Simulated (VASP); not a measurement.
FeO, 2 atoms in the cell. Symmetry: I4/mmm, No. 139, tetragonal system. Conventional cell: a = 3.204 Å, b = 3.204 Å, c = 4.167 Å, α = 90.00°, β = 90.00°, γ = 90.00°. Fe (site symmetry 4/mmm) has 6 O at 2.08 to 2.27 Å within 2.8 Å. Within 2.8 Å of O (site symmetry 4/mmm) lie 6 Fe at 2.08 to 2.27 Å. 

| Item | Value |
| --- | --- |
| Program | VASP 6.6.1 |
| Task | single point |
| Functional | PBE |
| Potentials or basis | VASP PAW PBE potentials, release 64 (Fe_sv, O) |
| Cutoff | 700 eV |
| k mesh | 12 × 12 × 12 |
| Occupations | fermi-dirac, width 0.05 eV |
| Spin | collinear spin, ferromagnetic start |
| Starting moments | [4.5, 0.0] μB |
| Dipole correction | no |
| Further INCAR settings | ALGO = Normal; EDIFF = 1e-06; NBANDS = 22 |

Potentials or basis: VASP PAW PBE potentials, release 64 (Fe_sv, O).

Command:

```console
$ cat potpaw_PBE.64/Fe_sv/POTCAR potpaw_PBE.64/O/POTCAR > POTCAR
$ mpirun -np 1 vasp_std > vasp.out
```

Hardware: 1 thread of Intel(R) Xeon(R) Platinum 8488C (Sapphire Rapids), with other jobs on the host.

Problem. Estimate the wall time of this run.

Solution. Run time: 2.4 min on 1 thread of Intel(R) Xeon(R) Platinum 8488C (Sapphire Rapids), with other jobs on the host, peak memory 0.3 GiB. Counts: scf iterations 15, k points 163.
